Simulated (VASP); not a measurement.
Input of a VASP 6.6.1 run:

POSCAR

```
F
1.0
    2.7500000000     -1.6400000000      0.0000000000
    2.7500000000      1.6400000000      0.0000000000
   -1.5347200000      0.0000000000      7.1163900000
F
4
Direct
    0.9680000000      0.6020000000      0.0997000000
    0.3980000000      0.0320000000      0.4003000000
    0.0320000000      0.3980000000      0.9003000000
    0.6020000000      0.9680000000      0.5997000000
```

INCAR.step1

```
PREC = Accurate
ENCUT = 520
ISMEAR = 0
SIGMA = 0.02
LREAL = F
LASPH = T
NELM = 100
NBANDS = 22
GGA = PE
ALGO = Normal
EDIFF = 1E-4
LWAVE = T
LCHARG = F
```

INCAR.step2

```
PREC = Accurate
ENCUT = 520
EDIFF = 1E-6
ISMEAR = 0
SIGMA = 0.02
LREAL = F
LASPH = T
NELM = 100
ALGO = Normal
ISIF = 2
LWAVE = F
LCHARG = F
METAGGA = R2SCAN
LMIXTAU = T
NBANDS = 22
ISTART = 1
```

KPOINTS

```
Automatic mesh
0
Gamma
  4 4 2
  0.5 0.5 0.5
```

Potentials or basis: VASP PAW PBE potentials, release 64 (F).

Launch:

```sh
$ cat potpaw_PBE.64/F/POTCAR > POTCAR
$ cp INCAR.step1 INCAR
$ mpirun -np 1 vasp_std > vasp.out
$ cp INCAR.step2 INCAR
$ mpirun -np 1 vasp_std > vasp.out
```

**Question.** What does it give for the band gap on the k mesh?

**Answer.** 2.91 eV (least direct gap 2.93 eV).

**Question.** What does it give for the largest force?

**Answer.** 2.172 eV/Å.

**Question.** What does it give for the pressure?

**Answer.** -6.5 GPa.

Stress tensor (GPa, compression positive):
```
 -1.04   0.00  -0.80
  0.00  -2.52   0.00
 -0.80   0.00 -15.90
```

Caveat: the k points lie up to 0.56 Å⁻¹ apart; the PAW data sets were made with another functional, which shifts forces and pressure a little; a shifted mesh leaves out Γ, where band edges can lie. A k mesh can miss the band edges.

Timing: the r2SCAN single point behind this (4 atoms in its input) took 24 s (wall time) on one MPI rank of Intel Xeon 6975P-C (Granite Rapids). The host was shared with other jobs.
